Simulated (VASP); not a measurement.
# Be3CdSe4 (P4/mmm) in VASP: notebook, part 2 of 2

VASP 6.6.1. Earlier steps stand in the parts before.

**3. Single point, PBE**

This run uses another cell than the first one, of 22.89 Å³/atom, 1.021 times its volume.

File INCAR:

```
PREC     = Accurate       # precision mode
ENCUT    = 600            # plane-wave cutoff, eV
EDIFF    = 1E-6           # SCF threshold, eV
ISMEAR   = 0              # smearing method
SIGMA    = 0.15           # smearing width, eV
LREAL    = False          # projectors in reciprocal space
LASPH    = True           # aspherical terms in the spheres
NELM     = 120            # most SCF steps
ALGO     = Normal         # electronic algorithm
ISIF     = 2              # what is computed and relaxed
LWAVE    = False          # write WAVECAR
LCHARG   = False          # write CHGCAR
GGA      = PE             # functional
NBANDS   = 31             # bands
GGA_COMPAT= False
```

File KPOINTS:

```
regular mesh
0
Gamma
  3 3 2
```

File POSCAR:

```
Be3CdSe4
1.0
    5.0635476604      0.0000000000      0.0000000000
    0.0000000000      5.0635476604      0.0000000000
    0.0000000000      0.0000000000      7.1409377185
Be Cd Se
3 1 4
Direct
    0.0000000000      0.5000000000      0.5000000000
    0.5000000000      0.0000000000      0.5000000000
    0.0000000000      0.0000000000      0.0000000000
    0.5000000000      0.5000000000      0.0000000000
    0.0000000000      0.5000000000      0.7840262266
    0.5000000000      0.0000000000      0.7840262266
    0.0000000000      0.5000000000      0.2159737734
    0.5000000000      0.0000000000      0.2159737734
```

Potentials or basis: VASP PAW PBE potentials, release 64 (Be, Cd, Se).

On the command line:

```
> cat potpaw_PBE.64/Be/POTCAR potpaw_PBE.64/Cd/POTCAR potpaw_PBE.64/Se/POTCAR > POTCAR
> mpirun -np 1 vasp_std > vasp.out
```

OUTCAR:

```text
PREC = Accurate
   ENCUT = 600
   EDIFF = 1E-6
   ISMEAR = 0
   LREAL = False
   LASPH = True
   NELM = 120
   ISIF = 2
   GGA = PE

 ion  position               nearest neighbor table
   1  0.000  0.500  0.500-   5 2.03   7 2.03
   2  0.500  0.000  0.500-   6 2.03   8 2.03
   3  0.000  0.000  0.000-
   4  0.500  0.500  0.000-   5 2.96   6 2.96   7 2.96   8 2.96   6 2.96   8 2.96   5 2.96   7 2.96

   5  0.000  0.500  0.784-   1 2.03   4 2.96   4 2.96
   6  0.500  0.000  0.784-   2 2.03   4 2.96   4 2.96
   7  0.000  0.500  0.216-   1 2.03   4 2.96   4 2.96
   8  0.500  0.000  0.216-   2 2.03   4 2.96   4 2.96

  LATTYP: Found a simple tetragonal cell.
 ALAT       =     5.0635476604
 C/A-ratio  =     1.4102637513

  Lattice vectors:

 A1 = (   5.0635476604,   0.0000000000,   0.0000000000)
 A2 = (   0.0000000000,   5.0635476604,   0.0000000000)
 A3 = (   0.0000000000,   0.0000000000,   7.1409377185)

[... 167 lines left out ...]
 E-fermi :   2.2982     XC(G=0):  -8.7706

 val. band max:        2.2428411238   @ k =   0.0000   0.0000   0.0000
 cond. band min:       2.3955946264   @ k =   0.0000   0.0000   0.0000
 fundamental gap:      0.1527535026
 Fermi energy:         2.2982398877

 k-point     1 :       0.0000    0.0000    0.0000
  band No.  band energies     occupation
      1     -11.2853      2.00000
      2     -10.4404      2.00000
      3     -10.1944      2.00000
      4      -9.5008      2.00000
      5      -6.1589      2.00000
      6      -6.1589      2.00000
[... 193 lines left out ...]
     30       7.3083      0.00000
     31       7.8788      0.00000

------------------------ aborting loop because EDIFF is reached ----------------------------------------

  FORCE on cell =-STRESS in cart. coord.  units (eV):
  Direction    XX          YY          ZZ          XY          YZ          ZX
  --------------------------------------------------------------------------------------
  -------------------------------------------------------------------------------------
  Total        0.0729814      0.0729814      0.3369082      0.0000000     -0.0000000      0.0000000
  in kB        0.6386423      0.6386423      2.9482009      0.0000000     -0.0000000      0.0000000
  external PRESSURE =       1.4084952 kB  Pullay stress =       0.0000000 kB

 VOLUME and BASIS-vectors are now :
 -----------------------------------------------------------------------------
  energy-cutoff  :      600.00
  volume of cell :      183.09
      direct lattice vectors                 reciprocal lattice vectors
     5.063547660  0.000000000  0.000000000     0.197489995  0.000000000  0.000000000
     0.000000000  5.063547660  0.000000000     0.000000000  0.197489995  0.000000000
     0.000000000  0.000000000  7.140937719     0.000000000  0.000000000  0.140037631

 POSITION                                       TOTAL-FORCE (eV/Angst)
 -----------------------------------------------------------------------------------
      0.00000      2.53177      3.57047         0.000000      0.000000     -0.000000
      2.53177      0.00000      3.57047         0.000000      0.000000     -0.000000
      0.00000      0.00000      0.00000         0.000000      0.000000     -0.000000
      2.53177      2.53177      0.00000         0.000000      0.000000     -0.000000
      0.00000      2.53177      5.59868         0.000000      0.000000      0.012090
      2.53177      0.00000      5.59868         0.000000      0.000000      0.012090
      0.00000      2.53177      1.54226         0.000000      0.000000     -0.012090
      2.53177      0.00000      1.54226         0.000000      0.000000     -0.012090
 -----------------------------------------------------------------------------------
    total drift:                               -0.000000     -0.000000     -0.000000

  FREE ENERGIE OF THE ION-ELECTRON SYSTEM (eV)
  ---------------------------------------------------
  free  energy   TOTEN  =       -24.3264368160 eV

  energy  without entropy=      -24.2958438614  energy(sigma->0) =      -24.31114034
```

Wall time 49 s (1 thread of Intel Xeon Platinum 8375C at 2.90GHz (Ice Lake), shared host); peak memory 0.31 GiB.

What came out:

* Free energy: -24.3264 eV
* Pressure: 0.1 GPa
* Largest force: 0.012 eV/Å
* Band gap on the k mesh: zero (band 21 reaches 2.24 eV, above the bottom of band 22 at 1.90 eV)

Forces in eV/Å, atoms in the order of the input:
```
Be   0.000  0.000  0.000
Be   0.000  0.000  0.000
Be   0.000  0.000  0.000
Cd   0.000  0.000  0.000
Se   0.000  0.000  0.012
Se   0.000  0.000  0.012
Se   0.000  0.000 -0.012
Se   0.000  0.000 -0.012
```

Stress tensor (GPa, compression positive):
```
0.06 0.00 0.00
0.00 0.06 0.00
0.00 0.00 0.29
```

Levels at points of the mesh, in eV from the Fermi level:
| k point | band 19 | band 20 | band 21 | band 22 | band 23 | band 24 |
| --- | --- | --- | --- | --- | --- | --- |
| (0.00, 0.00, 0.00) | -1.28 | -0.60 | -0.06 | 0.10 | 0.10 | 1.16 |
| (0.00, 0.00, 0.50) | -1.00 | -0.55 | -0.39 | -0.39 | 1.01 | 2.01 |

Caveat: the k points lie up to 0.44 Å⁻¹ apart.

**4. Relaxation of cell and atoms, PBE**

This run uses another cell than the first one, of 21.31 Å³/atom, 0.951 times its volume.

File INCAR:

```
PREC = Accurate
ENCUT = 600
EDIFF = 1E-7
ISMEAR = 0
SIGMA = 0.15
LREAL = F
LASPH = T
NELM = 120
ALGO = Normal
ISIF = 3
LWAVE = F
LCHARG = F
GGA = PE
IBRION = 2
NSW = 36
EDIFFG = -0.08
GGA_COMPAT = F
NELMIN = 4
```

File KPOINTS:

```
regular mesh
0
Gamma
  3 3 1
```

File POSCAR:

```
Be3CdSe4
1.0
    3.9199790400      0.0000000000      0.0000000000
    0.0000000000      3.9199790400      0.0000000000
    0.0000000000      0.0000000000     11.0945493900
Be Cd Se
3 1 4
Direct
    0.5000000000      0.5000000000      0.7530459800
    0.0000000000      0.0000000000      0.5000000000
    0.5000000000      0.5000000000      0.2469540200
    0.0000000000      0.0000000000      0.0000000000
    0.0000000000      0.0000000000      0.2373400000
    0.5000000000      0.5000000000      0.0000000000
    0.0000000000      0.0000000000      0.7626600000
    0.5000000000      0.5000000000      0.5000000000
```

On the command line:

```
> cat potpaw_PBE.64/Be/POTCAR potpaw_PBE.64/Cd/POTCAR potpaw_PBE.64/Se/POTCAR > POTCAR
> mpirun -np 1 vasp_std > vasp.out
```

Wall time 2.6 min (1 thread of Intel Xeon 6975P-C (Granite Rapids), shared host); peak memory 0.3 GiB.

It converged, with:

| Property | Result |
| --- | --- |
| Free energy | -27.3140 eV |
| Relaxed volume | 18.09 Å³/atom |
| Relaxed cell | a = 3.866 Å, b = 3.866 Å, c = 9.683 Å, α = 90.00°, β = 90.00°, γ = 90.00° |
| Space group after relaxing (to 0.05 Å) | P4/mmm (No. 123) |
| Energy gained by relaxing | 276.6 meV/atom |
| Ionic steps | 13 |
| Pressure after relaxing | 0.0 GPa |
| Largest force after relaxing | 0.075 eV/Å |
| Band gap on the k mesh | zero (filled and empty bands touch) |

Forces in eV/Å, atoms in the order of the input:
```
Be   0.000  0.000 -0.036
Be   0.000  0.000  0.000
Be   0.000  0.000  0.036
Cd   0.000  0.000  0.000
Se   0.000  0.000  0.075
Se   0.000  0.000  0.000
Se   0.000  0.000 -0.075
Se   0.000  0.000  0.000
```

Stress tensor (GPa, compression positive):
```
-0.07  0.00  0.00
 0.00 -0.07  0.00
 0.00  0.00  0.06
```

Step by step:
| step | energy change (eV) | largest force (eV/Å) | pressure (GPa) | volume (Å³) |
| --- | --- | --- | --- | --- |
| 1 | 0.0000 | 1.5567 | -7.75 | 170.48 |
| 2 | -0.9792 | 2.1935 | -0.17 | 146.28 |
| 3 | -1.0270 | 2.3638 | 2.91 | 140.42 |
| 4 | -1.6427 | 1.3930 | 3.69 | 136.67 |
| 5 | -1.8004 | 0.7261 | 6.98 | 132.23 |
| 6 | -1.8449 | 0.6052 | 5.35 | 133.92 |
| 7 | -2.1032 | 0.5934 | -1.62 | 146.59 |
| 8 | -2.1043 | 0.5936 | -1.24 | 145.69 |
| 9 | -2.1758 | 0.4136 | -0.25 | 144.94 |
| 10 | -2.1797 | 0.3460 | 0.09 | 144.73 |
| 11 | -2.2010 | 0.1834 | -0.01 | 144.84 |
| 12 | -2.2066 | 0.2024 | -0.06 | 144.93 |
| 13 | -2.2127 | 0.0751 | -0.03 | 144.74 |

Final structure:
```
Be Cd Se
1.0
     3.86631    0.00000    0.00000
     0.00000    3.86631    0.00000
     0.00000    0.00000    9.68256
Be Cd Se
3 1 4
Direct
  0.50000 0.50000 0.73519
  0.00000 0.00000 0.50000
  0.50000 0.50000 0.26481
  0.00000 0.00000 0.00000
  0.00000 0.00000 0.27723
  0.50000 0.50000 0.00000
  0.00000 0.00000 0.72277
  0.50000 0.50000 0.50000
```

Levels at points of the mesh, in eV from the Fermi level:
```tsv
k point	band 17	band 18	band 19	band 20	band 21	band 22	band 23	band 24	band 25	band 26
(0.00, 0.00, 0.00)	-1.86	-1.86	-1.74	-0.52	0.00	0.00	1.60	3.17	3.41	4.13
```

Caveat: the k points lie up to 0.65 Å⁻¹ apart in the final cell; the volume moved by over 15 % at a fixed basis, so the end points are rough; the relaxation stopped at a loose force limit of 0.08 eV/Å, so its end isn't a converged minimum.

**5. Single point, PBE**

This run uses another cell than the first one, of 33.46 Å³/atom, 1.493 times its volume.

File INCAR:

```
SYSTEM = Be3CdSe4
  PREC = Accurate
  ENCUT = 600
  EDIFF = 1E-6
  ISMEAR = 0
  SIGMA = 0.15
  LREAL = .False.
  LASPH = .True.
  NELM = 120
  ALGO = Normal
  ISIF = 2
  LWAVE = .False.
  LCHARG = .False.
  GGA = PE
  NBANDS = 31
  GGA_COMPAT = .False.
```

File KPOINTS:

```
regular mesh
0
Gamma
  3 3 2
  0 0 0
```

File POSCAR:

```
Be3CdSe4
1.0
    5.5035370751      0.0000000000      0.0000000000
    0.0000000000      5.5035370751      0.0000000000
    0.0000000000      0.0000000000      8.8385579195
Be Cd Se
3 1 4
Direct
    0.0000000000      0.0000000000      0.5000000000
    0.5000000000      0.5000000000      0.7663323318
    0.5000000000      0.5000000000      0.2336676682
    0.5000000000      0.5000000000      0.5000000000
    0.5000000000      0.5000000000      0.0000000000
    0.0000000000      0.5000000000      0.0000000000
    0.5000000000      0.0000000000      0.0000000000
    0.0000000000      0.0000000000      0.0000000000
```

On the command line:

```
> cat potpaw_PBE.64/Be/POTCAR potpaw_PBE.64/Cd/POTCAR potpaw_PBE.64/Se/POTCAR > POTCAR
> mpirun -np 1 vasp_std > vasp.out
```

It took 55 s on 1 thread of Intel Xeon 6975P-C (Granite Rapids), shared host; peak memory 0.4 GiB.

The run converged. Its results:

* Free energy: -17.9502 eV
* Pressure: 0.0 GPa
* Largest force: 0.023 eV/Å
* Band gap on the k mesh: zero (band 21 reaches 1.64 eV, above the bottom of band 22 at 0.37 eV)

Forces on the atoms (eV/Å):
```
Be   0.000  0.000  0.000
Be   0.000  0.000  0.023
Be   0.000  0.000 -0.023
Cd   0.000  0.000  0.000
Se   0.000  0.000  0.000
Se   0.000  0.000  0.000
Se   0.000  0.000  0.000
Se   0.000  0.000  0.000
```

Levels at points of the mesh, in eV from the Fermi level:
```tsv
k point	band 18	band 19	band 20	band 21	band 22	band 23	band 24	band 25
(0.00, 0.00, 0.00)	-0.91	-0.88	0.43	1.25	1.25	1.83	1.83	1.92
(0.00, 0.00, 0.50)	-1.32	-0.81	0.44	0.86	0.86	2.36	2.60	2.60
```

Caveat: the k points lie up to 0.38 Å⁻¹ apart.

**6. The runs side by side**

| task | cell | k mesh | gap on the mesh (eV) | pressure (GPa) | largest force (eV/Å) |
| --- | --- | --- | --- | --- | --- |
| single point | a = 3.168, b = 3.168, c = 17.870 Å, 8 atoms | 4 × 4 × 1 | none | 0.0 | 0.07 |
| single point | a = 5.064, b = 5.064, c = 7.141 Å, 8 atoms | 3 × 3 × 2 | none | 0.1 | 0.01 |
| relaxation of cell and atoms | relaxed from a = 3.920, b = 3.920, c = 11.095 Å, 8 atoms | 3 × 3 × 1 | none | 0.0 | 0.08 |
| single point | a = 5.504, b = 5.504, c = 8.839 Å, 8 atoms | 3 × 3 × 2 | none | 0.0 | 0.02 |

Alike in all rows: level PBE; potentials or basis VASP PAW PBE potentials, release 64 (Be, Cd, Se); no spin polarisation; cutoff (eV) 600; smearing gaussian 0.15 eV.

Caveats: all runs use coarse meshes; the volume moved by over 15 % at a fixed basis, so the end points are rough (some runs); the relaxation stopped at a loose force limit of 0.08 eV/Å, so its end isn't a converged minimum (some runs).

Absolute energies hang on the potentials; compare differences alone.
